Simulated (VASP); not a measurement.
# AlGaAs2 (an interface model) in VASP: notebook

The runs below take AlGaAs2 (an interface model) through single point, with PBEsol.

All numbers are computed with VASP 6.6.1; they aren't measurements. Logs are shortened: lines on timing, memory, paths and dates and some standing lists are left out, and cuts for length are marked.

### Step 1. The cell of the first run

The cell holds layers of an interface, 4 atoms: a = 3.989 Å, b = 3.989 Å, c = 6.592 Å, α = 90.00°, β = 90.00°, γ = 120.00°.

### Step 2. Single point, PBEsol

INCAR reads:

```
SYSTEM = AlGaAs2
PREC     = Accurate       ! precision mode
ENCUT    = 400            ! plane-wave cutoff, eV
EDIFF    = 1E-6           ! SCF threshold, eV
ISMEAR   = -1             ! smearing method
SIGMA    = 0.05           ! smearing width, eV
LREAL    = .FALSE.        ! projectors in reciprocal space
LASPH    = .TRUE.         ! aspherical terms in the spheres
NELM     = 120            ! most SCF steps
ALGO     = Normal         ! electronic algorithm
ISIF     = 2              ! what is computed and relaxed
LWAVE    = .FALSE.        ! write WAVECAR
LCHARG   = .TRUE.         ! write CHGCAR
GGA      = PS             ! functional
LELF     = .TRUE.         ! ELF
LVHAR    = .TRUE.       
NBANDS   = 21             ! bands
GGA_COMPAT= .FALSE.
```

KPOINTS reads:

```
regular mesh
0
G
  2 2 2
  0 0 0
```

POSCAR reads:

```
AlGaAs2
1.0
    3.9889250000      0.0000000000      0.0000000000
   -1.9944630000      3.4545110000      0.0000000000
    0.0000000000      0.0000000000      6.5923410000
Ga Al As
1 1 2
Direct
    0.3421070000      0.6669320000      0.9960610000
    0.6647040000      0.3284500000      0.5022950000
    0.3368430000      0.6621100000      0.3821710000
    0.6687360000      0.3345010000      0.8784300000
```

Potentials or basis: VASP PAW PBE potentials, release 64 (Ga_d, Al, As).

Run with:

```console
cat potpaw_PBE.64/Ga_d/POTCAR potpaw_PBE.64/Al/POTCAR potpaw_PBE.64/As/POTCAR > POTCAR
mpirun -np 1 vasp_std > vasp.out
```

OUTCAR:

```text
SYSTEM = AlGaAs2
   PREC = Accurate
   ENCUT = 400
   EDIFF = 1E-6
   ISMEAR = -1
   LREAL = .FALSE.
   LASPH = .TRUE.
   NELM = 120
   ISIF = 2
   GGA = PS

 ion  position               nearest neighbor table
   1  0.342  0.667  0.996-   4 2.41   4 2.43   4 2.45   3 2.55
   2  0.665  0.328  0.502-   3 2.42   3 2.43   3 2.45   4 2.48
   3  0.337  0.662  0.382-   2 2.42   2 2.43   2 2.45   1 2.55
   4  0.669  0.335  0.878-   1 2.41   1 2.43   1 2.45   2 2.48

  LATTYP: Found a hexagonal cell.
 ALAT       =     3.9889250000
 C/A-ratio  =     1.6526610553

  Lattice vectors:

 A1 = (   3.9889250000,   0.0000000000,   0.0000000000)
 A2 = (  -1.9944630000,   3.4545110000,   0.0000000000)
 A3 = (   0.0000000000,   0.0000000000,   6.5923410000)

Analysis of symmetry for initial positions (statically):
=====================================================================
 Subroutine PRICEL returns:
 Original cell was already a primitive cell.

 Routine SETGRP: Setting up the symmetry group for a
 hexagonal supercell.

 Subroutine GETGRP returns: Found  1 space group operations
 (whereof  1 operations were pure point group operations)
 out of a pool of 24 trial point group operations.

The static configuration has the point symmetry C_1 .

Analysis of symmetry for dynamics (positions and initial velocities):
=====================================================================
 Subroutine PRICEL returns:
 Original cell was already a primitive cell.

 Routine SETGRP: Setting up the symmetry group for a
 hexagonal supercell.

 Subroutine GETGRP returns: Found  1 space group operations
 (whereof  1 operations were pure point group operations)
 out of a pool of 24 trial point group operations.

The dynamic configuration has the point symmetry C_1 .

 Subroutine INISYM returns: Found  1 space group operations
 (whereof  1 operations are pure point group operations),
 and found     1 'primitive' translations

----------------------------------------------------------------------------------------

                                     Primitive cell

  volume of cell :      90.8410

  direct lattice vectors                    reciprocal lattice vectors
     3.988925000  0.000000000  0.000000000     0.250694109  0.144738322  0.000000000
    -1.994463000  3.454511000  0.000000000     0.000000000  0.289476571  0.000000000
[... 70 lines left out ...]
   ENCUT  =  400.0 eV  29.40 Ry    5.42 a.u.   6.50  6.50 10.75*2*pi/ulx,y,z
   NELM   =    120;   NELMIN=  2; NELMDL= -5     # of ELM steps
   EDIFF  = 0.1E-05   stopping-criterion for ELM
   LREAL  =      F    real-space projection
   EDIFFG = 0.1E-04   stopping-criterion for IOM
   NSW    =      0    number of steps for IOM
   IBRION =     -1    ionic relax: 0-MD 1-quasi-New 2-CG
   NFREE  =      0    steps in history (QN), initial steepest desc. (CG)
   ISIF   =      2    stress and relaxation
   ISYM   =      2    0-nonsym 1-usesym 2-fastsym
   POTIM  = 0.5000    time-step for ionic-motion
   TEBEG  =    0.0;   TEEND  =   0.0 temperature during run
   PSTRESS=    0.0 pullay stress
   NELECT =      26.0000    total number of electrons
   NUPDOWN=      -1.0000    fix difference up-down
   EMIN   =  10.00;   EMAX   =-10.00  energy-range for DOS
   EFERMI =   0.00;   METHOD = LEGACY
   ISMEAR =    -1;   SIGMA  =   0.05  broadening in eV -4-tet -1-fermi 0-gaus
   EFERMI_NEDOS =   21; number of points for ismear=-14 and -15
   IALGO  =     38    algorithm
   IMIX   =      4    mixing-type and parameters
     AMIX     =   0.40;   BMIX     =  1.00
     AMIX_MAG =   1.60;   BMIX_MAG =  1.00
  volume/ion in A,a.u.               =      22.71       153.26
  Fermi-wavevector in a.u.,A,eV,Ry     =   1.078877  2.038782 15.836847  1.163975
  Thomas-Fermi vector in A             =   2.214827
   LORBIT       =      0    0 simple, 1 ext, 2 COOP (PROOUT), +10 PAW based schemes
   GGA     = PS    functional components
   LHFCALC =     F    Hartree Fock is set to
   AEXX    =    0.0000 exact exchange contribution
   IVDW    =     0    specifies the selected vdW correction
   LEPSILON=     F    determine dielectric tensor
   LRPA    =     F    only Hartree local field effects (RPA)
 non-spin polarized calculation
  energy-cutoff  :      400.00
  volume of cell :       90.84
 maximum number of plane-waves:      1677
 NGX is ok and might be reduce to    28
   NGX = 13   NGY = 13   NGZ = 21

 number of electron      25.9999998 magnetization

 Free energy of the ion-electron system (eV)
  ---------------------------------------------------
  ext. energy  EPLUGINS =         0.00000000
  ---------------------------------------------------
  free energy    TOTEN  =       -16.79060615 eV

  energy without entropy =      -16.79000782  energy(sigma->0) =      -16.79030699

 E-fermi :   4.3348     XC(G=0):  -9.3802

 val. band max:        4.0364803840   @ k =   0.0000   0.0000   0.0000
 cond. band min:       4.6188273509   @ k =   0.0000   0.0000   0.0000
 fundamental gap:      0.5823469669
 Fermi energy:         4.3348142110

 k-point     1 :       0.0000    0.0000    0.0000
  band No.  band energies     occupation
      1     -10.9036      2.00000
      2     -10.8323      2.00000
      3     -10.8284      2.00000
      4     -10.7791      2.00000
      5     -10.7770      2.00000
      6      -8.4063      2.00000
[... 181 lines left out ...]
     20      11.9811      0.00000
     21      12.3482      0.00000

------------------------ aborting loop because EDIFF is reached ----------------------------------------

  FORCE on cell =-STRESS in cart. coord.  units (eV):
  Direction    XX          YY          ZZ          XY          YZ          ZX
  --------------------------------------------------------------------------------------
  -------------------------------------------------------------------------------------
  Total        4.0559432      3.9936071     -2.3207295     -0.3683125      0.0207101     -0.0438613
  in kB       71.5352885     70.4358568    -40.9310599     -6.4959830      0.3652674     -0.7735886
  external PRESSURE =      33.6800284 kB  Pullay stress =       0.0000000 kB

 VOLUME and BASIS-vectors are now :
 -----------------------------------------------------------------------------
  energy-cutoff  :      400.00
  volume of cell :       90.84
      direct lattice vectors                 reciprocal lattice vectors
     3.988925000  0.000000000  0.000000000     0.250694109  0.144738322  0.000000000
    -1.994463000  3.454511000  0.000000000     0.000000000  0.289476571  0.000000000
     0.000000000  0.000000000  6.592341000     0.000000000  0.000000000  0.151691182

 POSITION                                       TOTAL-FORCE (eV/Angst)
 -----------------------------------------------------------------------------------
      0.03447      2.30392      6.56637        -0.293799      0.037540      0.796181
      1.99637      1.13463      3.31130         0.203219      0.016680      0.128127
      0.02309      2.28727      2.51940        -0.193520     -0.005114     -0.307075
      2.00039      1.15554      5.79091         0.284100     -0.049105     -0.617234
 -----------------------------------------------------------------------------------
    total drift:                               -0.000167      0.001324      0.000264

  FREE ENERGIE OF THE ION-ELECTRON SYSTEM (eV)
  ---------------------------------------------------
  free  energy   TOTEN  =       -16.7906061491 eV

  energy  without entropy=      -16.7900078211  energy(sigma->0) =      -16.79030699
```

stdout:

```text
POSCAR found type information on POSCAR GaAlAs
 POSCAR found :  3 types and       4 ions
 scaLAPACK will be used
 -----------------------------------------------------------------------------
|                                                                             |
|                                                                             |
|     You enforced a specific xc type in the INCAR file but a different       |
|     I HOPE YOU KNOW WHAT YOU ARE DOING!                                     |
|                                                                             |
 -----------------------------------------------------------------------------

 LDA part: xc-table for (Slater+PW92), standard interpolation
 POSCAR, INCAR and KPOINTS ok, starting setup
 FFT: planning ... GRIDC
 FFT: planning ... GRID_SOFT
 FFT: planning ... GRID
 WAVECAR not read
 entering main loop
```

Run time: 30 s. Hardware: 1 thread of Intel Xeon 8259CL, shared host; peak memory 0.19 GiB.

What came out:

```yaml
Free_energy: -16.7906 eV
Pressure: 3.4 GPa
Largest_force: 0.849 eV/Å
Band_gap_on_the_k_mesh: 0.58 eV, direct
```

Forces on the atoms (eV/Å):
```
Ga  -0.294  0.038  0.796
Al   0.203  0.017  0.128
As  -0.194 -0.005 -0.307
As   0.284 -0.049 -0.617
```

Caveat: the k points lie up to 0.91 Å⁻¹ apart; the PAW data sets were made with another functional, which shifts forces and pressure a little.

### Step 3. Single point, PBEsol

INCAR reads:

```
SYSTEM = AlGaAs2
PREC = Accurate
ENCUT = 400
EDIFF = 1E-6
ISMEAR = -1
SIGMA = 0.05
LREAL = .FALSE.
LASPH = .TRUE.
NELM = 120
ALGO = Normal
ISIF = 2
LWAVE = .FALSE.
LCHARG = .TRUE.
GGA = PS
LELF = .TRUE.
LVHAR = .TRUE.
NBANDS = 21
GGA_COMPAT = .FALSE.
```

KPOINTS reads:

```
Automatic mesh
0
G
  4 4 2
  0 0 0
```

POSCAR is that of step 2.

Potentials or basis: VASP PAW PBE potentials, release 64 (Ga_d, Al, As).

Run with:

```console
cat potpaw_PBE.64/Ga_d/POTCAR potpaw_PBE.64/Al/POTCAR potpaw_PBE.64/As/POTCAR > POTCAR
mpirun -np 1 vasp_std > vasp.out
```

OUTCAR:

```text
SYSTEM = AlGaAs2
   PREC = Accurate
   ENCUT = 400
   EDIFF = 1E-6
   ISMEAR = -1
   LREAL = .FALSE.
   LASPH = .TRUE.
   NELM = 120
   ISIF = 2
   GGA = PS

 ion  position               nearest neighbor table
   1  0.342  0.667  0.996-   4 2.41   4 2.43   4 2.45   3 2.55
   2  0.665  0.328  0.502-   3 2.42   3 2.43   3 2.45   4 2.48
   3  0.337  0.662  0.382-   2 2.42   2 2.43   2 2.45   1 2.55
   4  0.669  0.335  0.878-   1 2.41   1 2.43   1 2.45   2 2.48

  LATTYP: Found a hexagonal cell.
 ALAT       =     3.9889250000
 C/A-ratio  =     1.6526610553

[... 670 lines left out ...]
  --------------------------------------------------------------------------------------
  -------------------------------------------------------------------------------------
  Total        0.9918937      0.9159114     -1.0039290     -0.3568116      0.0306792     -0.0367475
  in kB       17.4941806     16.1540691    -17.7064483     -6.2931406      0.5410945     -0.6481208
  external PRESSURE =       5.3139338 kB  Pullay stress =       0.0000000 kB

 VOLUME and BASIS-vectors are now :
 -----------------------------------------------------------------------------
  energy-cutoff  :      400.00
  volume of cell :       90.84
      direct lattice vectors                 reciprocal lattice vectors
     3.988925000  0.000000000  0.000000000     0.250694109  0.144738322  0.000000000
    -1.994463000  3.454511000  0.000000000     0.000000000  0.289476571  0.000000000
     0.000000000  0.000000000  6.592341000     0.000000000  0.000000000  0.151691182

 POSITION                                       TOTAL-FORCE (eV/Angst)
 -----------------------------------------------------------------------------------
      0.03447      2.30392      6.56637        -0.269517      0.033304      0.686996
      1.99637      1.13463      3.31130         0.196318      0.014208      0.068488
      0.02309      2.28727      2.51940        -0.192153      0.001441     -0.502414
      2.00039      1.15554      5.79091         0.265352     -0.048954     -0.253070
 -----------------------------------------------------------------------------------
    total drift:                               -0.000175      0.001332      0.000190

  FREE ENERGIE OF THE ION-ELECTRON SYSTEM (eV)
  ---------------------------------------------------
  free  energy   TOTEN  =       -18.9276798045 eV

  energy  without entropy=      -18.9276107186  energy(sigma->0) =      -18.92764526
```

stdout:

```text
POSCAR found type information on POSCAR GaAlAs
 POSCAR found :  3 types and       4 ions
 scaLAPACK will be used
 -----------------------------------------------------------------------------
|                                                                             |
|                                                                             |
|     You enforced a specific xc type in the INCAR file but a different       |
|     I HOPE YOU KNOW WHAT YOU ARE DOING!                                     |
|                                                                             |
 -----------------------------------------------------------------------------

 LDA part: xc-table for (Slater+PW92), standard interpolation
 POSCAR, INCAR and KPOINTS ok, starting setup
 FFT: planning ... GRIDC
 FFT: planning ... GRID_SOFT
 FFT: planning ... GRID
 WAVECAR not read
 entering main loop
```

Run time: 56 s. Hardware: 1 thread of Intel Xeon 8259CL, shared host; peak memory 0.19 GiB.

What came out:

* Free energy: -18.9277 eV
* Pressure: 0.5 GPa
* Largest force: 0.739 eV/Å
* Band gap on the k mesh: 0.67 eV, direct

Forces in eV/Å, atoms in the order of the input:
```
Ga  -0.270  0.033  0.687
Al   0.196  0.014  0.068
As  -0.192  0.001 -0.502
As   0.265 -0.049 -0.253
```

Stress tensor (GPa, compression positive):
```
 1.75 -0.63 -0.06
-0.63  1.62  0.05
-0.06  0.05 -1.77
```

Caveat: the k points lie up to 0.48 Å⁻¹ apart; the PAW data sets were made with another functional, which shifts forces and pressure a little.

### Step 4. Single point, PBEsol

INCAR reads:

```
PREC     = Accurate       # precision mode
ENCUT    = 400            # plane-wave cutoff, eV
EDIFF    = 1E-6           # SCF threshold, eV
ISMEAR   = -1             # smearing method
SIGMA    = 0.05           # smearing width, eV
LREAL    = F              # projectors in reciprocal space
LASPH    = T              # aspherical terms in the spheres
NELM     = 120            # most SCF steps
ALGO     = Normal         # electronic algorithm
ISIF     = 2              # what is computed and relaxed
LWAVE    = F              # write WAVECAR
LCHARG   = F              # write CHGCAR
GGA      = PS             # functional
NBANDS   = 21             # bands
GGA_COMPAT= F
```

KPOINTS reads:

```
Automatic mesh
0
Gamma
  4 4 2
```

POSCAR is that of step 3.

Run with:

```console
cat potpaw_PBE.64/Ga_d/POTCAR potpaw_PBE.64/Al/POTCAR potpaw_PBE.64/As/POTCAR > POTCAR
mpirun -np 1 vasp_std > vasp.out
```

It took 55 s on 1 thread of Intel Xeon 8259CL, shared host; peak memory 0.19 GiB.

The run converged. Its results:

* Free energy: -18.9277 eV
* Pressure: 0.5 GPa
* Largest force: 0.739 eV/Å
* Band gap on the k mesh: 0.67 eV, direct

Forces on the atoms (eV/Å):
```
Ga  -0.270  0.033  0.687
Al   0.196  0.014  0.068
As  -0.192  0.001 -0.502
As   0.265 -0.049 -0.253
```

Stress tensor (GPa, compression positive):
```
 1.75 -0.63 -0.06
-0.63  1.62  0.05
-0.06  0.05 -1.77
```

Levels at points of the mesh, in eV from the valence-band top:
```
           k point  band 9  band 10  band 11  band 12  band 13  band 14  band 15  band 16  band 17  band 18
(0.00, 0.00, 0.00)   -1.18    -1.05    -0.11    -0.06     0.00     0.67     1.75     3.67     3.77     3.98
(0.50, 0.00, 0.00)   -5.11    -3.81    -2.55    -2.12    -1.18     1.32     2.62     3.74     4.67     5.45
(0.00, 0.50, 0.00)   -5.15    -3.79    -2.52    -2.15    -1.15     1.36     2.65     3.71     4.68     5.52
(0.50, 0.50, 0.00)   -5.21    -3.75    -2.50    -2.22    -1.13     1.40     2.70     3.83     4.67     5.53
(0.00, 0.00, 0.50)   -3.47    -0.74    -0.68    -0.63    -0.54     1.43     2.31     4.16     4.29     4.47
(0.50, 0.00, 0.50)   -5.72    -2.10    -2.05    -1.88    -1.76     1.24     1.87     2.61     3.10     6.55
(0.00, 0.50, 0.50)   -5.75    -2.09    -2.03    -1.85    -1.77     1.24     1.88     2.62     3.11     6.56
(0.50, 0.50, 0.50)   -5.79    -2.05    -2.01    -1.83    -1.75     1.22     1.87     2.62     3.13     6.56
```

Caveat: the k points lie up to 0.48 Å⁻¹ apart; the PAW data sets were made with another functional, which shifts forces and pressure a little.
